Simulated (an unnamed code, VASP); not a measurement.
GaAs: VASP beside the unnamed code

```
Ga As
1.0
     0.00000    2.83862    2.80122
     2.83862    0.00000    2.80122
     2.83862    2.83862    0.00000
Ga As
1 1
Direct
  0.00000 0.00000 0.00000
  0.25000 0.25000 0.25000
```

Change from the starting cell: strained cell.

Alike in both runs: functional PBEsol; k mesh 10 × 10 × 10; occupations gaussian, width 0.02 eV; no spin polarisation.

The unnamed code relaxed the structure, and its values are those at the end. VASP's run is a single point on that final structure, the one shown.

|  | VASP | unnamed code |
| --- | --- | --- |
| version | VASP 6.6.1 | unnamed code |
| potentials or method | VASP PAW PBE potentials, release 64 (Ga_d, As) | scalar-relativistic, plane waves, PAW |
| plane-wave cutoff (eV) | 500 | 600 |
| valence electrons in the cell | 18 | 28 |

```tsv
	VASP	unnamed code	unnamed code less VASP
gap on the k mesh at the Fermi level (eV)	0.41	0.40	-0.014
least direct gap on the mesh (eV)	0.41	0.40	-0.014
pressure (GPa)	0.4	0.3	-0.15
```

VASP's potentials were made for PBE, not for PBEsol. VASP's potentials hold 18 valence electrons a cell and the unnamed code's 28, so a difference there can come from the potentials and not from the codes. The unnamed code's warnings: stress scf threshold loose.

How long it took:

- unnamed code: 4.4 s of wall time on 4 threads of an Arm Neoverse V2, started by `dft run input.yaml --threads 4 --pin off --max-ram 8192MiB --backend cpu --events-out ev --progress --plain --runs-dir out`.

Each run was timed once on a host shared with other jobs, which can slow it. The unnamed code's time covers its whole relaxation. The unnamed code was a development build. These times show the scale of the cost.
